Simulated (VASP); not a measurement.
Set up this calculation in VASP 6.6.1, as the native input.

- Task: single point
- Functional: HSE06
- Potentials or basis: VASP PAW PBE potentials, release 64 (Ge_d, O, S)
- Cutoff: 520 eV
- k mesh: 6 × 6 × 1
- Occupations: gaussian, width 0.01 eV
- Spin: no spin polarisation
- Dipole correction: yes
- Grid for exact exchange (PRECFOCK): Normal
- Further INCAR settings: ALGO = Normal; EDIFF = 1e-07; NBANDS = 20
- Share of exact exchange: 0.25
- Screening parameter: 0.2079 1/Å

System: GeSO, a slab with vacuum.

```
CELL_PARAMETERS angstrom
3.15814 0.00000 0.00000
-1.57907 2.73503 0.00000
0.00000 0.00000 28.65269
ATOMIC_POSITIONS crystal
Ge 0.00000 0.00000 0.32002
O 0.33333 0.66667 0.35167
S 0.66667 0.33333 0.27063
```

The input as run:

POSCAR

```
GeSO
1.0
    3.1581354640      0.0000000000      0.0000000000
   -1.5790677320      2.7350255404      0.0000000000
    0.0000000000      0.0000000000     28.6526853976
Ge O S
1 1 1
Direct
    0.0000000000      0.0000000000      0.3200238476
    0.3333333333      0.6666666667      0.3516694159
    0.6666666667      0.3333333333      0.2706267887
```

INCAR.step1

```
SYSTEM = GeSO
PREC     = Accurate       ! precision mode
ENCUT    = 520            ! plane-wave cutoff, eV
EDIFF    = 1E-5           ! SCF threshold, eV
ISMEAR   = 0              ! smearing method
SIGMA    = 0.01           ! smearing width, eV
LREAL    = .FALSE.        ! projectors in reciprocal space
LASPH    = .TRUE.         ! aspherical terms in the spheres
NELM     = 80             ! most SCF steps
ALGO     = Normal         ! electronic algorithm
ISIF     = 2              ! what is computed and relaxed
LWAVE    = .TRUE.         ! write WAVECAR
LDIPOL   = .TRUE.       
IDIPOL   = 3            
DIPOL    = 0.5 0.5 0.314
NBANDS   = 20             ! bands
GGA      = PE             ! functional
```

INCAR.step2

```
SYSTEM = GeSO
PREC     = Accurate       ! precision mode
ENCUT    = 520            ! plane-wave cutoff, eV
EDIFF    = 1E-7           ! SCF threshold, eV
ISMEAR   = 0              ! smearing method
SIGMA    = 0.01           ! smearing width, eV
LREAL    = .FALSE.        ! projectors in reciprocal space
LASPH    = .TRUE.         ! aspherical terms in the spheres
NELM     = 80             ! most SCF steps
ALGO     = Normal         ! electronic algorithm
ISIF     = 2              ! what is computed and relaxed
LWAVE    = .FALSE.        ! write WAVECAR
LCHARG   = .TRUE.         ! write CHGCAR
LDIPOL   = .TRUE.       
IDIPOL   = 3            
DIPOL    = 0.5 0.5 0.314
GGA      = PE             ! functional
LHFCALC  = .TRUE.         ! exact exchange
HFSCREEN = 0.2079         ! screening, 1/A
PRECFOCK = Normal       
LELF     = .TRUE.         ! ELF
LVHAR    = .TRUE.       
LVACPOTAV= .TRUE.       
NBANDS   = 20             ! bands
ISTART   = 1
```

KPOINTS

```
Automatic mesh
0
G
  6 6 1
  0 0 0
```

Potentials or basis: VASP PAW PBE potentials, release 64 (Ge_d, O, S).

Launch:

```bash
$ cat potpaw_PBE.64/Ge_d/POTCAR potpaw_PBE.64/O/POTCAR potpaw_PBE.64/S/POTCAR > POTCAR
$ cp INCAR.step1 INCAR
$ mpirun -np 1 vasp_std > vasp.out
$ cp INCAR.step2 INCAR
$ mpirun -np 1 vasp_std > vasp.out
```

It gave:

- Largest force: 0.208 eV/Å
- Band gap on the k mesh: 1.61 eV

Caveat: the PAW data sets were made with another functional, which shifts forces and pressure a little.

Wall time 46 min on 1 thread of Intel(R) Xeon(R) Platinum 8375C CPU @ 2.90GHz (Ice Lake), on a shared host, peak memory 0.5 GiB.
